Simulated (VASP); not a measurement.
# Ti (P6_3/mmc) in VASP: settings compared

Ti is run at these levels: RPBE, PBE, RPBE+D3(BJ); tasks: elastic constants, vibrations by perturbation theory, single point.

Program: VASP 6.6.1. These are calculated values, not measurements. Logs are shortened: lines on timing, memory, paths and dates and some standing lists are left out, and cuts for length are marked.

**1. The cell of the first run**

The structure is hexagonal, space group P6_3/mmc (No. 194). The conventional cell has a = 2.950 Å, b = 2.950 Å, c = 4.680 Å, α = 90.00°, β = 90.00°, γ = 120.00°. Within 3.8 Å of Ti (site symmetry -6m2) lie 12 Ti at 2.89 to 2.95 Å.

**2. Elastic constants, RPBE**

The input, INCAR:

```
PREC = Accurate ; ENCUT = 500
EDIFF = 1E-8 ; ISMEAR = 1
SIGMA = 0.05 ; LREAL = False
LASPH = True ; NELM = 120
ALGO = Normal ; ISIF = 3
LWAVE = False ; LCHARG = True
GGA = RP ; NBANDS = 19
IBRION = 6 ; NFREE = 2
POTIM = 0.015 ; NSW = 1
GGA_COMPAT = False
```

The input, KPOINTS:

```
Automatic mesh
0
Gamma
  8 8 4
```

The input, POSCAR:

```
Ti
1.0
    2.9500000000      0.0000000000      0.0000000000
   -1.4750000000      2.5547749412      0.0000000000
    0.0000000000      0.0000000000      4.6800000000
Ti
2
Direct
    0.6666666667      0.3333333333      0.7500000000
    0.3333333333      0.6666666667      0.2500000000
```

Potentials or basis: VASP PAW PBE potentials, release 64 (Ti_sv).

Command:

```bash
> cat potpaw_PBE.64/Ti_sv/POTCAR > POTCAR
> mpirun -np 1 vasp_std > vasp.out
```

OUTCAR:

```text
PREC = Accurate
   ENCUT = 500
   EDIFF = 1E-8
   ISMEAR = 1
   LREAL = False
   LASPH = True
   NELM = 120
   ISIF = 3
   GGA = RP
   IBRION = 6
   NFREE = 2
   POTIM = 0.015
   NSW = 1

 ion  position               nearest neighbor table
   1  0.667  0.333  0.750-   2 2.89   2 2.89   2 2.89   2 2.89   2 2.89   2 2.89
   2  0.333  0.667  0.250-   1 2.89   1 2.89   1 2.89   1 2.89   1 2.89   1 2.89

  LATTYP: Found a hexagonal cell.
 ALAT       =     2.9500000000
 C/A-ratio  =     1.5864406780

  Lattice vectors:

 A1 = (   2.9500000000,   0.0000000000,   0.0000000000)
 A2 = (  -1.4750000000,   2.5547749412,   0.0000000000)
 A3 = (   0.0000000000,   0.0000000000,   4.6800000000)

Analysis of symmetry for initial positions (statically):
=====================================================================
 Subroutine PRICEL returns:
 Original cell was already a primitive cell.

 Routine SETGRP: Setting up the symmetry group for a
 hexagonal supercell.

 Subroutine GETGRP returns: Found 24 space group operations
 (whereof 12 operations were pure point group operations)
 out of a pool of 24 trial point group operations.

The static configuration has the point symmetry D_3d.
 The point group associated with its full space group is D_6h.

Analysis of symmetry for dynamics (positions and initial velocities):
=====================================================================
 Subroutine PRICEL returns:
 Original cell was already a primitive cell.

 Routine SETGRP: Setting up the symmetry group for a
 hexagonal supercell.

 Subroutine GETGRP returns: Found 24 space group operations
 (whereof 12 operations were pure point group operations)
 out of a pool of 24 trial point group operations.

The dynamic configuration has the point symmetry D_3d.
 The point group associated with its full space group is D_6h.
[... 873 lines left out ...]
     18      11.4220      0.00000
     19      11.7901      0.00000

 [... further k-points ...]

------------------------ aborting loop because EDIFF is reached ----------------------------------------

  FORCE on cell =-STRESS in cart. coord.  units (eV):
  Direction    XX          YY          ZZ          XY          YZ          ZX
  --------------------------------------------------------------------------------------
  -------------------------------------------------------------------------------------
  Total        0.2708727      0.2708727      0.1700914      0.0000000      0.0000000      0.0000000
  in kB       12.3042542     12.3042542      7.7263147      0.0000000      0.0000000      0.0000000
  external PRESSURE =      10.7782744 kB  Pullay stress =       0.0000000 kB
[... 17 lines left out ...]
  FREE ENERGIE OF THE ION-ELECTRON SYSTEM (eV)
  ---------------------------------------------------
  free  energy   TOTEN  =       -14.8911527249 eV

  energy  without entropy=      -14.8902278407  energy(sigma->0) =      -14.89084443

 INTERNAL STRAIN TENSORS FROM STRAINED CELLS
 ============================================

 INTERNAL STRAIN TENSOR FOR ION    1 for displacements in x,y,z  (eV/Angst):
          X           Y           Z          XY          YZ          ZX
  --------------------------------------------------------------------------------
  x     0.00000     0.00000     0.00000     3.04632     0.00000     0.00000
  y     2.92228    -3.06632    -0.00000    -0.00015     0.00030    -0.00020
  z    -0.00000     0.00000     0.00000     0.00000    -0.00032    -0.00000

 INTERNAL STRAIN TENSORS FROM DISPLACED ATOMS
 ============================================

 INTERNAL STRAIN TENSOR FOR ION    1 for displacements in x,y,z  (eV/Angst):
          X           Y           Z          XY          YZ          ZX
  --------------------------------------------------------------------------------
  x     0.00000     0.00000     0.00000     3.20310     0.00000     0.00000
  y     3.20310    -3.20310     0.00000     0.00000     0.00000     0.00000
  z    -0.00000     0.00000    -0.00000    -0.00000     0.00000     0.00000

 INTERNAL STRAIN TENSOR FOR ION    2 for displacements in x,y,z  (eV/Angst):
          X           Y           Z          XY          YZ          ZX
  --------------------------------------------------------------------------------
  x     0.00000    -0.00000     0.00000    -3.20310     0.00000     0.00000
  y    -3.20310     3.20310    -0.00000    -0.00000     0.00000     0.00000
  z     0.00000    -0.00000     0.00000     0.00000     0.00000     0.00000

 Eigenvectors and eigenvalues of the dynamical matrix
 ----------------------------------------------------

   1 f  =    6.233235 THz    39.164570 2PiTHz  207.918334 cm-1    25.778576 meV
             X         Y         Z           dx          dy          dz
      1.475000  0.851592  3.510000    -0.000000   -0.000000    0.707107
     -0.000000  1.703183  1.170000     0.000000   -0.000000   -0.707107
[... 16 lines left out ...]
   5 f  =    0.000000 THz     0.000000 2PiTHz    0.000001 cm-1     0.000000 meV
             X         Y         Z           dx          dy          dz
      1.475000  0.851592  3.510000     0.707107    0.000250    0.000160
     -0.000000  1.703183  1.170000     0.707107    0.000250    0.000160

   6 f/i=    0.000000 THz     0.000000 2PiTHz    0.000001 cm-1     0.000000 meV
             X         Y         Z           dx          dy          dz
      1.475000  0.851592  3.510000    -0.000278    0.691729    0.146665
     -0.000000  1.703183  1.170000    -0.000278    0.691729    0.146665

--------------------------------------------------------------------------------------------------------

 ELASTIC MODULI CONTR FROM IONIC RELAXATION (kBar)
 Direction    XX          YY          ZZ          XY          YZ          ZX
 --------------------------------------------------------------------------------
 XX        -318.4253    318.4253     -0.0000      0.0000      0.0000      0.0000
 YY         318.4253   -318.4253      0.0000     -0.0000      0.0000      0.0000
 ZZ          -0.0000      0.0000     -0.0000      0.0000      0.0000      0.0000
 XY           0.0000     -0.0000      0.0000   -318.4253      0.0000      0.0000
 YZ           0.0000      0.0000      0.0000      0.0000      0.0000      0.0000
 ZX           0.0000      0.0000      0.0000      0.0000      0.0000      0.0000
 --------------------------------------------------------------------------------

 TOTAL ELASTIC MODULI (kBar)
 Direction    XX          YY          ZZ          XY          YZ          ZX
 --------------------------------------------------------------------------------
 XX        1737.3830    815.6109    782.4019      0.0000     -0.0000      0.0000
 YY         815.6109   1737.3830    782.4019     -0.0000     -0.0000      0.0000
 ZZ         782.4019    782.4019   1614.1271      0.0000      0.0000      0.0000
 XY           0.0000     -0.0000      0.0000    460.8860      0.0000     -0.0000
 YZ          -0.0000      0.0000      0.0000      0.0000    428.0909      0.0000
 ZX           0.0000      0.0000      0.0000      0.0000      0.0000    428.0908
 --------------------------------------------------------------------------------
```

It took 7.3 min on 1 thread of Intel Xeon Platinum 8488C (Sapphire Rapids), shared host; peak memory 0.23 GiB.

Results:

```
Voigt bulk modulus            : 111 GPa
Highest phonon frequency at Γ : 208 cm⁻¹
```

Phonon frequencies in cm⁻¹ (negative: imaginary):
```
              q point        frequencies
(0.000, 0.000, 0.000)  0 0 0 129 129 208
```

Elastic tensor in Voigt notation (GPa, in the Cartesian axes of the cell as first typed):
```
175  83  79   0   0   0
 83 175  79   0   0   0
 79  79 162   0   0   0
  0   0   0  43   0   0
  0   0   0   0  43   0
  0   0   0   0   0  46
```

Clamped-ion elastic tensor (GPa):
```
207  51  79   0   0   0
 51 207  79   0   0   0
 79  79 162   0   0   0
  0   0   0  43   0   0
  0   0   0   0  43   0
  0   0   0   0   0  78
```

Pressure term: the pressures along x, y and z are 1.3, 1.3 and 0.71 GPa, from the first "in kB" line of OUTCAR. That line isn't among those quoted here. With IBRION = 6, VASP's tables follow a convention in which the nine constants of the upper-left block (C11, C12, …, C33) lack the cell's pressure, while stability, moduli and sound speeds follow from the slopes of stress against strain, which include it. So each of those nine had the mean of the pressures along its two axes added, and the others, such as C44, are unchanged. For a stress that isn't hydrostatic this is approximate, and the constants may still be off by about 0.54 GPa. That makes C11 175 GPa in place of 174, and the Voigt bulk modulus 111 GPa in place of 109. The table in the OUTCAR excerpt is as VASP printed it.

Caveat: the cell is under stress, which shifts elastic constants; the PAW data sets were made with another functional, which shifts forces and pressure a little.

**3. Vibrations by perturbation theory, PBE**

The input, INCAR:

```
PREC = Accurate ; ENCUT = 520
EDIFF = 1E-8 ; ISMEAR = -1
SIGMA = 0.05 ; LREAL = False
LASPH = True ; NELM = 80
ALGO = Fast ; ISIF = 2
LWAVE = False ; LCHARG = False
GGA = PE ; IBRION = 8
NSW = 1
```

The input, KPOINTS:

```
Automatic mesh
0
Gamma
  7 7 5
```

POSCAR is that of step 2.

Potentials or basis: VASP PAW PBE potentials, release 64 (Ti_sv).

Command:

```bash
> cat potpaw_PBE.64/Ti_sv/POTCAR > POTCAR
> mpirun -np 1 vasp_std > vasp.out
```

OUTCAR:

```text
PREC = Accurate
   ENCUT = 520
   EDIFF = 1E-8
   ISMEAR = -1
   LREAL = False
   LASPH = True
   NELM = 80
   ISIF = 2
   GGA = PE
   IBRION = 8
   NSW = 1

 ion  position               nearest neighbor table
   1  0.667  0.333  0.750-   2 2.89   2 2.89   2 2.89   2 2.89   2 2.89   2 2.89
   2  0.333  0.667  0.250-   1 2.89   1 2.89   1 2.89   1 2.89   1 2.89   1 2.89

  LATTYP: Found a hexagonal cell.
 ALAT       =     2.9500000000
 C/A-ratio  =     1.5864406780

  Lattice vectors:

 A1 = (   2.9500000000,   0.0000000000,   0.0000000000)
 A2 = (  -1.4750000000,   2.5547749412,   0.0000000000)
 A3 = (   0.0000000000,   0.0000000000,   4.6800000000)

Analysis of symmetry for initial positions (statically):
=====================================================================
 Subroutine PRICEL returns:
 Original cell was already a primitive cell.

 Routine SETGRP: Setting up the symmetry group for a
 hexagonal supercell.

 Subroutine GETGRP returns: Found 24 space group operations
 (whereof 12 operations were pure point group operations)
 out of a pool of 24 trial point group operations.

The static configuration has the point symmetry D_3d.
 The point group associated with its full space group is D_6h.

Analysis of symmetry for dynamics (positions and initial velocities):
=====================================================================
 Subroutine PRICEL returns:
 Original cell was already a primitive cell.

 Routine SETGRP: Setting up the symmetry group for a
 hexagonal supercell.

 Subroutine GETGRP returns: Found 24 space group operations
[... 645 lines left out ...]
  free  energy   TOTEN  =       -15.6725888501 eV

  energy  without entropy=      -15.6506638240  energy(sigma->0) =      -15.66162634

[... ionic steps 2 to 3 ...]

--------------------------------------- Ionic step        4  -------------------------------------------

------------------------ aborting loop because EDIFF is reached ----------------------------------------

[... ionic steps 5 to 5 ...]

--------------------------------------- Ionic step        6  -------------------------------------------

 Free energy of the ion-electron system (eV)
  ---------------------------------------------------
  ---------------------------------------------------
  free energy    TOTEN  =        -0.66476620 eV

  energy without entropy =       -0.66476620

------------------------ aborting loop because EDIFF is reached ----------------------------------------

 INTERNAL STRAIN TENSOR  FOR ION    1  DIRECTION 3   (eV/Angst):
 -----------------------------------------------------------------------------
     0.01044 -0.00000  0.00000
     0.00000  0.01044  0.00000
     0.00000  0.00000 -0.02430

 INTERNAL STRAIN TENSOR FOR ION    2 for displacements in x,y,z  (eV/Angst):
          X           Y           Z          XY          YZ          ZX
  --------------------------------------------------------------------------------
  x     0.00000    -0.00000     0.00000    -2.43027     0.00000     0.00000
  y    -2.43027     2.43027    -0.00000     0.00000     0.00000     0.00000
  z    -0.00000     0.00000     0.00000     0.00000     0.00000     0.00000

 SECOND DERIVATIVES (NOT SYMMETRIZED)
 ------------------------------------
               1X          1Y          1Z          2X          2Y          2Z
  1X    -1.537324    0.000000    0.000000    1.537324    0.000000    0.000000
  1Y     0.000000   -1.537324    0.000000    0.000000    1.537324    0.000000
  1Z     0.000000    0.000000   -1.990365    0.000000    0.000000    1.990365
  2X     1.537324    0.000000    0.000000   -1.537324    0.000000    0.000000
  2Y     0.000000    1.537324    0.000000    0.000000   -1.537324    0.000000
  2Z     0.000000    0.000000    1.990365    0.000000    0.000000   -1.990365

 Eigenvectors and eigenvalues of the dynamical matrix
 ----------------------------------------------------

   1 f  =    4.507700 THz    28.322717 2PiTHz  150.360700 cm-1    18.642342 meV
             X         Y         Z           dx          dy          dz
      1.475000  0.851592  3.510000    -0.000000    0.000000    0.707107
     -0.000000  1.703183  1.170000    -0.000000   -0.000000   -0.707107
[... 16 lines left out ...]
   5 f  =    0.000000 THz     0.000000 2PiTHz    0.000001 cm-1     0.000000 meV
             X         Y         Z           dx          dy          dz
      1.475000  0.851592  3.510000    -0.289340   -0.361730    0.534260
     -0.000000  1.703183  1.170000    -0.289340   -0.361730    0.534260

   6 f/i=    0.000000 THz     0.000000 2PiTHz    0.000001 cm-1     0.000000 meV
             X         Y         Z           dx          dy          dz
      1.475000  0.851592  3.510000     0.168570    0.522803    0.445265
     -0.000000  1.703183  1.170000     0.168570    0.522803    0.445265

--------------------------------------------------------------------------------------------------------

 ELASTIC MODULI CONTR FROM IONIC RELAXATION (kBar)
 Direction    XX          YY          ZZ          XY          YZ          ZX
 --------------------------------------------------------------------------------
 XX        -174.5160    174.5160     -0.0000      0.0000      0.0000      0.0000
 YY         174.5160   -174.5160      0.0000     -0.0000      0.0000      0.0000
 ZZ          -0.0000      0.0000     -0.0000      0.0000      0.0000      0.0000
 XY           0.0000     -0.0000      0.0000   -174.5160      0.0000      0.0000
 YZ           0.0000      0.0000      0.0000      0.0000      0.0000      0.0000
 ZX           0.0000      0.0000      0.0000      0.0000      0.0000      0.0000
 --------------------------------------------------------------------------------
```

OSZICAR:

```text
N       E                     dE             d eps       ncg     rms          rms(c)
DAV:   1     0.247701297086E+03    0.24770E+03   -0.13770E+04   768   0.187E+03
DAV:   2     0.109367548193E+02   -0.23676E+03   -0.23541E+03   784   0.493E+02
DAV:   3    -0.166534588691E+02   -0.27590E+02   -0.27517E+02  1520   0.136E+02
DAV:   4    -0.177534418183E+02   -0.11000E+01   -0.10999E+01   800   0.290E+01
DAV:   5    -0.178146361107E+02   -0.61194E-01   -0.61194E-01  1288   0.462E+00    0.117E+01
[... 121 lines left out ...]
RMM:  23    -0.664766199080E+00   -0.17660E-07    0.28312E-06  2501   0.326E-04    0.164E-05
RMM:  24    -0.664766174634E+00    0.24446E-07    0.25854E-06  2510   0.313E-04    0.129E-05
RMM:  25    -0.664766168177E+00    0.64567E-08    0.18966E-06  2524   0.302E-04    0.128E-05
RMM:  26    -0.664766167305E+00    0.87177E-09    0.17958E-06  2546   0.292E-04    0.139E-05
RMM:  27    -0.664766198307E+00   -0.31002E-07    0.13421E-06  2530   0.286E-04    0.148E-05
 Linear response finished
```

stdout:

```text
POSCAR found type information on POSCAR Ti
[... 36 lines left out ...]
 num prob  num prob  num prob  num prob  num prob  num prob  num prob  num prob  num prob  num prob  num prob  num prob  num prob  num prob  num prob  num prob  num prob  num prob  num prob  num prob  num prob  num prob  num prob  num prob  num prob  num prob  num prob  num prob  num prob  num prob  num prob  num prob  num prob  num prob RMM:  51    -0.156725886878E+02   -0.30359E-07   -0.41275E-07   593   0.316E-03    0.318E-04
 num prob  num prob  num prob  num prob  num prob  num prob  num prob  num prob  num prob  num prob  num prob  num prob  num prob  num prob  num prob  num prob  num prob  num prob  num prob  num prob  num prob  num prob  num prob  num prob  num prob RMM:  52    -0.156725887261E+02   -0.38241E-07   -0.42823E-07   598   0.304E-03    0.238E-04
 num prob  num prob  num prob  num prob  num prob  num prob  num prob  num pro
```

It took 3.3 min on 1 thread of Intel Xeon Platinum 8375C at 2.90GHz (Ice Lake), shared host; peak memory 0.22 GiB.

Results:

| Property | Result |
| --- | --- |
| Highest phonon frequency at Γ | 150 cm⁻¹ |

Phonon frequencies in cm⁻¹ (negative: imaginary):
```
              q point        frequencies
(0.000, 0.000, 0.000)  0 0 0 132 132 150
```

Caveat: the cell stands under pressure or tension, which shifts response properties.

**4. Single point, RPBE+D3(BJ)**

POSCAR is that of step 3.

The input, INCAR.step1:

```
PREC = Accurate ; ENCUT = 520
EDIFF = 1E-6 ; ISMEAR = 0
SIGMA = 0.02 ; LREAL = F
LASPH = T ; NELM = 100
ALGO = Fast ; ISIF = 2
LWAVE = F ; LCHARG = T
LMAXMIX = 4 ; GGA = RP
IVDW = 12 ; NBANDS = 19
```

The input, KPOINTS.step1:

```
regular mesh
0
Gamma
  7 7 4
```

The input, INCAR.step2:

```
PREC = Accurate ; ENCUT = 520
EDIFF = 1E-6 ; ISMEAR = -5
SIGMA = 0.02 ; LREAL = F
LASPH = T ; NELM = 100
ALGO = Fast ; ISIF = 2
LWAVE = F ; LCHARG = F
LMAXMIX = 4 ; GGA = RP
IVDW = 12 ; LORBIT = 10
NEDOS = 1001 ; ICHARG = 11
```

The input, KPOINTS.step2:

```
regular mesh
0
Gamma
  11 11 6
```

Command:

```bash
> cat potpaw_PBE.64/Ti_sv/POTCAR > POTCAR
> cp INCAR.step1 INCAR
> cp KPOINTS.step1 KPOINTS
> mpirun -np 1 vasp_std > vasp.out
> cp INCAR.step2 INCAR
> cp KPOINTS.step2 KPOINTS
> mpirun -np 1 vasp_std > vasp.out
```

Wall time 26 s (1 thread of Intel Xeon 6975P-C (Granite Rapids), shared host); peak memory 0.17 GiB.

The run converged. Its results:

```
Valence electrons inside the program's atomic spheres : Ti 10.22
Dispersion energy per atom                            : -3.483 eV
```

Levels at points of the mesh, in eV from the Fermi level:
```
           k point  band 9  band 10  band 11  band 12  band 13  band 14  band 15  band 16
(0.00, 0.00, 0.00)   -6.22    -2.68     0.66     0.74     0.74     0.85     1.23     1.23
(0.00, 0.00, 0.50)   -4.38    -4.38     0.06     0.06     0.66     0.66     0.66     0.66
```

Caveat: the PAW data sets were made with another functional, which shifts forces and pressure a little; tetrahedron occupations give inexact forces and stress in metals.
